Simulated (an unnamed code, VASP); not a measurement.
# One calculation of Si2Mo, two programs

```xyz
9
Lattice="4.5840 0.0000 0.0000 -2.2920 3.9698 0.0000 0.0000 0.0000 6.5768" Properties=species:S:1:pos:R:3 pbc="T T T"
Si   -1.1653    3.3193    4.9807
Si    1.1267    0.6505    0.5961
Si    2.2920    2.6688    2.7884
Si    3.4573    0.6505    4.9807
Si    1.1653    3.3193    0.5961
Si    0.0000    1.3010    2.7884
Mo    2.2920    0.0000    3.2884
Mo   -1.1460    1.9849    1.0961
Mo    1.1460    1.9849    5.4807
```

Change from the starting cell: all Si atoms moved -0.500 Å, as atom 1 along Cartesian [0 0 1].

Alike in both runs: task single point; functional r2SCAN; k mesh 12 × 12 × 6; occupations gaussian, width 0.03 eV; no spin polarisation.

|  | VASP | unnamed code |
| --- | --- | --- |
| version | VASP 6.6.1 | unnamed code |
| potentials or method | VASP PAW PBE potentials, release 64 (Si, Mo_sv) | scalar-relativistic, plane waves, PAW |
| plane-wave cutoff (eV) | 550 | 500 |
| valence electrons in the cell | 66 | 66 |

```tsv
	VASP	unnamed code	unnamed code less VASP
gap on the k mesh at the Fermi level (eV)	0.42	0.42	0.000
least direct gap on the mesh (eV)	0.69	0.69	-0.001
pressure (GPa)	22.7	22.1	-0.61
traceless stress, the component that is largest in VASP (GPa)	24.07	23.86	-0.214
rms of the force components (eV/Å)	3.954	3.917	-0.0375
```

VASP's potentials were made for PBE, not for r2SCAN. Atom by atom the forces differ by 0.038 eV/Å (rms over components). The functional is the same, so the differences come from potentials, cutoffs and numerics.

How long it took:

- unnamed code: 86 s of wall time on 2 threads of an Intel Xeon at 2.5 GHz (Skylake/Cascade Lake), started by `dft run input.yaml --threads 2 --pin off --max-ram 5120MiB --backend cpu --events-out ev --progress --plain --runs-dir out`.

Each time is that of a single run on a host shared with other jobs, which can slow it. A run may also have computed things that aren't shown. The unnamed code was a development build. These times show the scale of the cost.
